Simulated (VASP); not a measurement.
A run of VASP 6.6.1 is set up as follows.

The input POSCAR:

```
Si
1.0
    2.7154700000     -2.7154700000      0.0000000000
    2.7154700000      0.0000000000     -2.7154700000
    6.7886750000      4.7520725000      4.7520725000
Si
6
Direct
    0.5312583333      0.5312583333      0.5416333333
    0.9479250000     -0.0520750000      0.2083000000
    0.1145916667      0.1145916667      0.8749666667
    0.4687583333      0.4687583333      0.7916333333
    0.8854250000      0.8854250000      0.4583000000
    0.3020916667      0.3020916667      0.1249666667
```

File INCAR.step1:

```
SYSTEM = Si
ALGO = Normal
EDIFF = 1E-4
ENCUT = 520
GGA = PE
ISMEAR = 0
LASPH = .True.
LCHARG = .False.
LREAL = .False.
LWAVE = .True.
NBANDS = 21
NELM = 100
PREC = Accurate
SIGMA = 0.05
```

File INCAR.step2:

```
SYSTEM = Si
ALGO = Normal
EDIFF = 1E-6
ENCUT = 520
ISIF = 2
ISMEAR = 0
ISTART = 1
LASPH = .True.
LCHARG = .False.
LMIXTAU = .True.
LREAL = .False.
LWAVE = .False.
METAGGA = R2SCAN
NBANDS = 21
NELM = 100
PREC = Accurate
SIGMA = 0.05
```

KPOINTS

```
k-points
0
Gamma
  8 8 3
  0 0 0
```

Potentials or basis: VASP PAW PBE potentials, release 64 (Si).

The run is started by

```console
$ cat potpaw_PBE.64/Si/POTCAR > POTCAR
$ cp INCAR.step1 INCAR
$ mpirun -np 1 vasp_std > vasp.out
$ cp INCAR.step2 INCAR
$ mpirun -np 1 vasp_std > vasp.out
```

Estimate the pressure.

-0.7 GPa.

Predict the band gap on the k mesh.

zero (bands 12 and 13 overlap by 0.98 eV).

Predict the largest force.

1.088 eV/Å.

Stress tensor (GPa, compression positive):
```
-7.78 -0.09 -0.09
-0.09  2.86  3.21
-0.09  3.21  2.86
```

Caveat: the cell differs from its parent crystal (the part above a cut slid along it); the stress differs along the axes, from -8 to 3 GPa; the PAW data sets were made with another functional, which shifts forces and pressure a little.

Run time: the r2SCAN single point behind this (6 atoms in its input) took 10 min on one MPI rank of virtual AMD Turin. The host was shared with other jobs, which can slow a run.
